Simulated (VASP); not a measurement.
# MgB15N15 (a cell with a defect) in VASP: electric field gradients with PBE

Aim: the electric field gradients of MgB15N15 (a cell with a defect) with PBE.

All numbers are computed with VASP 6.6.1; they aren't measurements. Logs are shortened: lines on timing, memory, paths and dates and some standing lists are left out, and cuts for length are marked.

## Step 1: The cell of the first run

The cell holds a defect, 31 atoms: a = 6.277 Å, b = 6.277 Å, c = 6.277 Å, α = 109.47°, β = 109.47°, γ = 109.47°.

## Step 2: Electric field gradients, PBE, collinear spin

The input, INCAR:

```
PREC = Accurate
ENCUT = 520
EDIFF = 1E-8
ISMEAR = -1
SIGMA = 0.01
LREAL = Auto
LASPH = True
NELM = 150
ALGO = Normal
ISIF = 2
LWAVE = False
LCHARG = False
ISPIN = 2
MAGMOM = 0.04 0 0 0.04 0 0 0 0 0 0 0 0.04 0 0 0 0.03 0.01 0.01 0.01 0.01 0.01 0.01 0.01 0.01 0.01 0.01 0.01 0.01 0.01 0.01 0.01
LORBIT = 11
NUPDOWN = 1.0
GGA = PE
LEFG = True
NELECT = 121.0
NBANDS = 86
```

The input, KPOINTS:

```
Automatic mesh
0
Gamma
  2 2 2
  0.5 0.5 0.5
```

The input, POSCAR:

```
MgB15N15
1.0
   -3.6241103844      3.6241103844     -3.6241103844
    3.6241103844      3.6241103844      3.6241103844
    3.6241103844     -3.6241103844     -3.6241103844
B Mg N
15 1 15
Direct
   -0.0028280155     -0.0016472284     -0.0435050355
    0.0094034756      0.2569393273      0.7545828908
    0.0093447280      0.5064065497      0.5050652619
   -0.0028349760      0.7082769493      0.2464894600
    0.2557091329      0.0106143487      0.7545774843
    0.2557244625      0.5064247954      0.2587863065
    0.2461946111      0.7509353260     -0.0009042414
    0.5051661727      0.0105378529      0.5050408705
    0.5051966722      0.2569274636      0.2587499643
    0.4980834405      0.4992977046      0.0021250164
    0.4980303993      0.7538768863      0.7474448729
    0.7068938633     -0.0015296575      0.2466089092
    0.7497201234      0.2474126272     -0.0008982333
    0.7526224100      0.4991930957      0.7473828603
    0.7497431217      0.7509708492      0.4956270670
    0.1796344942      0.1808024402      0.4292374317
   -0.0002720663      0.2503210114      0.0062260568
    0.0072651738      0.5059876596      0.7541540395
   -0.0001875328      0.7580877878      0.4985298741
    0.2491267384      0.0009438626      0.0061132639
    0.2525265822      0.2538127454      0.7778179643
    0.2524278351      0.5294636989      0.5018769204
    0.2491979804      0.7578495190      0.2491146934
    0.5047501648      0.0085498135      0.7541323627
    0.5281702416      0.2536126785      0.5018068339
    0.5047994304      0.5060250076      0.2567614268
    0.5012885195      0.7528097636      0.0009297285
    0.7567896440      0.0010167176      0.4985472845
    0.7566392685      0.2504472803      0.2491467111
    0.7515201574      0.5024753294      0.0009060297
    0.7514944293      0.7527379042      0.7505674064
```

Potentials or basis: VASP PAW PBE potentials, release 64 (B, Mg, N).

On the command line:

```console
cat potpaw_PBE.64/B/POTCAR potpaw_PBE.64/Mg/POTCAR potpaw_PBE.64/N/POTCAR > POTCAR
mpirun -np 1 vasp_std > vasp.out
```

OUTCAR:

```text
PREC = Accurate
   ENCUT = 520
   EDIFF = 1E-8
   ISMEAR = -1
   LREAL = Auto
   LASPH = True
   NELM = 150
   ISIF = 2
   ISPIN = 2
   LORBIT = 11
   NUPDOWN = 1.0
   GGA = PE
   NELECT = 121.0

 ion  position               nearest neighbor table
   1  0.997  0.998  0.956-  31 1.48  20 1.50  17 1.50  16 2.45
   2  0.009  0.257  0.755-  21 1.49  18 1.57  28 1.60  17 1.61  16 2.59
   3  0.009  0.506  0.505-  22 1.49  18 1.57  29 1.60  19 1.61  16 2.59
   4  0.997  0.708  0.246-  30 1.48  19 1.50  23 1.50  16 2.45
   5  0.256  0.011  0.755-  21 1.49  24 1.57  19 1.60  20 1.61  16 2.59
   6  0.256  0.506  0.259-  22 1.49  26 1.57  17 1.60  23 1.61  16 2.59
   7  0.246  0.751  0.999-  18 1.53  20 1.55  23 1.55  27 1.59
   8  0.505  0.011  0.505-  25 1.49  24 1.57  23 1.60  28 1.61  16 2.59
   9  0.505  0.257  0.259-  25 1.49  26 1.57  20 1.60  29 1.61  16 2.59
  10  0.498  0.499  0.002-  21 1.50  26 1.57  30 1.59  27 1.59
  11  0.498  0.754  0.747-  22 1.50  24 1.57  27 1.59  31 1.59
  12  0.707  0.998  0.247-  27 1.48  28 1.50  29 1.50  16 2.45
  13  0.750  0.247  0.999-  24 1.53  17 1.55  29 1.55  30 1.59
  14  0.753  0.499  0.747-  25 1.50  18 1.57  30 1.59  31 1.59
  15  0.750  0.751  0.496-  26 1.53  28 1.55  19 1.55  31 1.59
  16  0.180  0.181  0.429-  21 1.93  25 1.93  22 1.93   4 2.45  12 2.45   1 2.45   5 2.59   2 2.59
                             8 2.59   3 2.59   9 2.59   6 2.59
  17  1.000  0.250  0.006-   1 1.50  13 1.55   6 1.60   2 1.61
  18  0.007  0.506  0.754-   7 1.53   2 1.57   3 1.57  14 1.57
  19  1.000  0.758  0.499-   4 1.50  15 1.55   5 1.60   3 1.61
  20  0.249  0.001  0.006-   1 1.50   7 1.55   9 1.60   5 1.61
  21  0.253  0.254  0.778-   2 1.49   5 1.49  10 1.50  16 1.93
  22  0.252  0.529  0.502-   3 1.49   6 1.49  11 1.50  16 1.93
  23  0.249  0.758  0.249-   4 1.50   7 1.55   8 1.60   6 1.61
  24  0.505  0.009  0.754-  13 1.53   5 1.57   8 1.57  11 1.57
  25  0.528  0.254  0.502-   8 1.49   9 1.49  14 1.50  16 1.93
  26  0.505  0.506  0.257-  15 1.53   6 1.57   9 1.57  10 1.57
  27  0.501  0.753  0.001-  12 1.48  11 1.59  10 1.59   7 1.59
  28  0.757  0.001  0.499-  12 1.50  15 1.55   2 1.60   8 1.61
  29  0.757  0.250  0.249-  12 1.50  13 1.55   3 1.60   9 1.61
  30  0.752  0.502  0.001-   4 1.48  10 1.59  14 1.59  13 1.59
  31  0.751  0.753  0.751-   1 1.48  11 1.59  14 1.59  15 1.59

  LATTYP: Found a body centered cubic cell.
 ALAT       =     7.2482207688

  Lattice vectors:

 A1 = (  -3.6241103844,   3.6241103844,  -3.6241103844)
 A2 = (   3.6241103844,   3.6241103844,   3.6241103844)
 A3 = (   3.6241103844,  -3.6241103844,  -3.6241103844)

Analysis of symmetry for initial positions (statically):
=====================================================================
 Subroutine PRICEL returns:
 Original cell was already a primitive cell.

 Routine SETGRP: Setting up the symmetry group for a
 body centered cubic supercell.

 Subroutine GETGRP returns: Found  1 space group operations
 (whereof  1 operations were pure point group operations)
 out of a pool of 48 trial point group operations.

The static configuration has the point symmetry C_1 .

Analysis of symmetry for dynamics (positions and initial velocities):
=====================================================================
 Subroutine PRICEL returns:
 Original cell was already a primitive cell.

 Routine SETGRP: Setting up the symmetry group for a
 body centered cubic supercell.

 Subroutine GETGRP returns: Found  1 space group operations
 (whereof  1 operations were pure point group operations)
 out of a pool of 48 trial point group operations.

The dynamic configuration has the point symmetry C_1 .

Analysis of structural, dynamic, and magnetic symmetry:
=====================================================================
 Subroutine PRICEL returns:
 Original cell was already a primitive cell.

 Routine SETGRP: Setting up the symmetry group for a
 body centered cubic supercell.

 Subroutine GETGRP returns: Found  1 space group operations
 (whereof  1 operations were pure point group operations)
 out of a pool of 48 trial point group operations.

The overall configuration has the point symmetry C_1 .

 Subroutine INISYM returns: Found  1 space group operations
 (whereof  1 operations are pure point group operations),
 and found     1 'primitive' translations

----------------------------------------------------------------------------------------

                                     Primitive cell

  volume of cell :     190.3988

[... 161 lines left out ...]
   NGX = 23   NGY = 23   NGZ = 23

 number of electron     121.0000006 magnetization       1.0000001

 Free energy of the ion-electron system (eV)
  ---------------------------------------------------
  ext. energy  EPLUGINS =         0.00000000
  ---------------------------------------------------
  free energy    TOTEN  =      -265.92901420 eV

  energy without entropy =     -265.92901420  energy(sigma->0) =     -265.92901420

 E-fermi :   7.4653     XC(G=0): -12.5710

 val. band max:        7.7248487241   @ k =   0.2500   0.2500  -0.2500
 cond. band min:       8.1455204670   @ k =   0.2500   0.2500   0.2500
 fundamental gap:      0.4206717430
 Fermi energy:         8.0411702519

 spin component 1

 k-point     1 :       0.2500    0.2500    0.2500
  band No.  band energies     occupation
      1     -11.7760      1.00000
      2     -11.7750      1.00000
      3     -11.5989      1.00000
      4     -10.8718      1.00000
      5      -8.8480      1.00000
      6      -8.8472      1.00000
[... 289 lines left out ...]
     71      16.0227      0.00000
     72      16.3844      0.00000
 Fermi energy:         7.4652560859

 spin component 2

 k-point     1 :       0.2500    0.2500    0.2500
  band No.  band energies     occupation
      1     -11.7447      1.00000
      2     -11.7437      1.00000
      3     -11.5621      1.00000
      4     -10.8389      1.00000
      5      -8.8154      1.00000
      6      -8.8145      1.00000
[... 289 lines left out ...]
     71      16.0589      0.00000
     72      16.4588      0.00000
 [bands above 72 left out]

------------------------ aborting loop because EDIFF is reached ----------------------------------------

  FORCE on cell =-STRESS in cart. coord.  units (eV):
  Direction    XX          YY          ZZ          XY          YZ          ZX
  --------------------------------------------------------------------------------------
  -------------------------------------------------------------------------------------
  Total        5.5022937      5.4179646      5.4741699     -2.5314757      2.4944634      2.5149847
  in kB       46.3009717     45.5913549     46.0643148    -21.3019860     20.9905336     21.1632167
  external PRESSURE =      45.9855471 kB  Pullay stress =       0.0000000 kB

 VOLUME and BASIS-vectors are now :
 -----------------------------------------------------------------------------
  energy-cutoff  :      520.00
  volume of cell :      190.40
      direct lattice vectors                 reciprocal lattice vectors
    -3.624110384  3.624110384 -3.624110384     0.000000000  0.137964893 -0.137964893
     3.624110384  3.624110384  3.624110384     0.137964893  0.137964893  0.000000000
     3.624110384 -3.624110384 -3.624110384     0.137964893  0.000000000 -0.137964893

 POSITION                                       TOTAL-FORCE (eV/Angst)
 -----------------------------------------------------------------------------------
      3.47072      3.76556     -3.46216         0.033416     -0.096224     -0.028257
      3.63179     -1.76944     -1.83759         0.049096     -0.036770      0.050916
      3.63182      0.03873     -0.02901         0.041995     -0.050079      0.029527
     -0.15366      5.28740     -1.94027         0.033237      0.034404      0.087880
      1.84642     -1.76949     -3.62292        -0.047425     -0.027769     -0.038234
      1.84644      1.82424     -0.02930        -0.054542      0.027594      0.025025
[... 23 lines left out ...]
     -0.89928      4.54133     -0.90585        -0.025222     -0.022698      0.029520
      2.72465      2.73136     -2.71563        -0.019977     -0.034587      0.012698
 -----------------------------------------------------------------------------------
    total drift:                                0.000968     -0.006569     -0.003330

  FREE ENERGIE OF THE ION-ELECTRON SYSTEM (eV)
  ---------------------------------------------------
  free  energy   TOTEN  =      -265.9290142015 eV

  energy  without entropy=     -265.9290142015  energy(sigma->0) =     -265.92901420

 Electric field gradients (V/A^2)
---------------------------------------------------------------------
 ion       V_xx      V_yy      V_zz      V_xy      V_xz      V_yz
---------------------------------------------------------------------
   1      -0.072     0.128    -0.056   -16.678   -13.232    16.701
   2       1.085     2.157    -3.241     1.218    -8.078     4.538
   3       1.075    -3.227     2.153     8.073    -1.225     4.540
   4      -0.071    -0.028     0.099    13.203    16.681    16.701
   5      -3.227     2.153     1.074    -4.499    -8.036    -1.205
   6      -3.203     1.052     2.151     8.038     4.477    -1.248
[... 23 lines left out ...]
  30      -2.745    -2.750     5.495     6.839     3.237     3.234
  31      -2.764     5.521    -2.758    -3.226    -6.824     3.224
---------------------------------------------------------------------

 Electric field gradients after diagonalization (V/A^2)
 (convention: |V_zz| > |V_xx| > |V_yy|)
----------------------------------------------------------------------
 ion       V_xx      V_yy      V_zz     asymmetry (V_yy - V_xx)/ V_zz
----------------------------------------------------------------------
   1     -17.839   -13.295    31.134       0.146
   2       7.967     2.937   -10.904       0.461
   3       7.960     2.938   -10.898       0.461
   4     -17.864   -13.253    31.117       0.148
   5       7.919     2.921   -10.839       0.461
   6       7.889     2.949   -10.838       0.456
[... 23 lines left out ...]
  30       9.423     0.164    -9.587       0.966
  31       9.411     0.173    -9.585       0.964
----------------------------------------------------------------------

           NMR quadrupolar parameters

 Cq : quadrupolar parameter    Cq=e*Q*V_zz/h
 eta: asymmetry parameters     (V_yy - V_xx)/ V_zz
 Q  : nuclear electric quadrupole moment in mb (millibarn)
----------------------------------------------------------------------
 ion       Cq(MHz)       eta       Q (mb)
----------------------------------------------------------------------
   1       0.075       0.146       1.000
   2      -0.026       0.461       1.000
   3      -0.026       0.461       1.000
   4       0.075       0.148       1.000
   5      -0.026       0.461       1.000
   6      -0.026       0.456       1.000
[... 23 lines left out ...]
  30      -0.023       0.966       1.000
  31      -0.023       0.964       1.000
----------------------------------------------------------------------

 total charge

# of ion       s       p       d       tot
------------------------------------------
    1        0.722   1.345   0.000   2.068
    2        0.675   1.340   0.000   2.015
    3        0.675   1.340   0.000   2.015
    4        0.722   1.345   0.000   2.068
    5        0.675   1.340   0.000   2.015
    6        0.675   1.340   0.000   2.015
[... 23 lines left out ...]
   30        1.215   2.747   0.000   3.963
   31        1.215   2.747   0.000   3.963
--------------------------------------------------
tot         28.766  61.914   0.094  90.774

 magnetization (x)

# of ion       s       p       d       tot
------------------------------------------
    1        0.006   0.072   0.000   0.077
    2        0.001   0.005   0.000   0.006
    3        0.001   0.005   0.000   0.006
    4        0.006   0.072   0.000   0.078
    5        0.001   0.005   0.000   0.006
    6        0.001   0.005   0.000   0.006
[... 23 lines left out ...]
   30        0.000   0.012   0.000   0.012
   31        0.000   0.012   0.000   0.012
--------------------------------------------------
tot          0.057   0.466   0.003   0.526
```

Run time: 6.1 min. Hardware: 1 thread of Intel Xeon (Emerald Rapids), shared host; peak memory 0.45 GiB.

What came out:

```
Free energy                                           : -265.9290 eV
Largest force                                         : 0.169 eV/Å
Net moment                                            : 1.00 μB per cell
Site moments                                          : B +0.08, +0.01, +0.00 (each value once); Mg +0.06; N +0.01 μB
Largest electric field gradient by atom               : B +31.1, -10.9, -10.8, -5.2, -7.5, +31.2 (each value once); Mg +2.7; N -13.7, -8.6, -13.8, -54.5, -54.4, -9.6 (each value once) V/Å²
Valence electrons inside the program's atomic spheres : B 2.07, 2.02, 2.06 (each value once); Mg 0.56; N 3.96, 3.97, 4.05 (each value once)
```

Forces on the atoms (eV/Å):
```
B    0.033 -0.096 -0.028
B    0.049 -0.037  0.051
B    0.042 -0.050  0.030
B    0.033  0.034  0.088
B   -0.047 -0.028 -0.038
B   -0.055  0.028  0.025
B   -0.007  0.019 -0.021
B   -0.023 -0.052 -0.038
B   -0.022  0.031  0.058
B    0.033  0.083 -0.027
B    0.026  0.031 -0.075
B   -0.107  0.041 -0.033
B    0.023  0.018  0.008
B    0.085  0.028 -0.022
B    0.018 -0.002 -0.018
Mg  -0.046 -0.034  0.056
N    0.052  0.073  0.029
N   -0.030 -0.008  0.009
N    0.055 -0.033 -0.062
N   -0.023  0.065 -0.059
N   -0.101  0.098  0.088
N   -0.095 -0.090 -0.107
N   -0.014  0.060 -0.051
N   -0.014 -0.014  0.020
N    0.105 -0.085  0.087
N   -0.015 -0.024  0.013
N   -0.028 -0.029  0.020
N    0.065 -0.028 -0.060
N    0.052  0.061  0.015
N   -0.025 -0.023  0.030
N   -0.020 -0.035  0.013
```

Electric field gradients, principal values (V/Å²):
| atom | least | middle | greatest (by size) |
| --- | --- | --- | --- |
| 1 B | -13.295 | -17.839 | 31.134 |
| 2 B | 2.937 | 7.967 | -10.904 |
| 3 B | 2.938 | 7.960 | -10.898 |
| 4 B | -13.253 | -17.864 | 31.117 |
| 5 B | 2.921 | 7.919 | -10.839 |
| 6 B | 2.949 | 7.889 | -10.838 |
| 7 B | 0.312 | 4.923 | -5.235 |
| 8 B | 2.928 | 7.944 | -10.872 |
| 9 B | 2.953 | 7.887 | -10.840 |
| 10 B | 2.062 | 5.439 | -7.502 |
| 11 B | 2.086 | 5.402 | -7.488 |
| 12 B | -13.326 | -17.882 | 31.209 |
| 13 B | 0.322 | 4.923 | -5.245 |
| 14 B | 2.055 | 5.432 | -7.487 |
| 15 B | 0.372 | 4.863 | -5.235 |
| 16 Mg | -1.270 | -1.419 | 2.688 |
| 17 N | 1.982 | 11.750 | -13.732 |
| 18 N | 0.345 | 8.242 | -8.587 |
| 19 N | 2.017 | 11.767 | -13.784 |
| 20 N | 2.008 | 11.700 | -13.708 |
| 21 N | 26.364 | 28.115 | -54.479 |
| 22 N | 26.346 | 28.043 | -54.389 |
| 23 N | 2.041 | 11.671 | -13.712 |
| 24 N | 0.382 | 8.221 | -8.603 |
| 25 N | 26.371 | 28.051 | -54.422 |
| 26 N | 0.411 | 8.190 | -8.601 |
| 27 N | 0.185 | 9.440 | -9.625 |
| 28 N | 2.093 | 11.690 | -13.783 |
| 29 N | 2.095 | 11.632 | -13.727 |
| 30 N | 0.164 | 9.423 | -9.587 |
| 31 N | 0.173 | 9.411 | -9.585 |

Caveat: the k points lie up to 0.61 Å⁻¹ apart; the cell carries a net charge on a neutralising background, which shifts energy and pressure; the cell is charged against a uniform background, so pressure and absolute levels hang on convention; without QUAD_EFG the Cq values of the log hold for a quadrupole moment of 1 mb, not for the nuclei; the total moment is fixed, so each spin has its own Fermi level and the state may be an excited one.
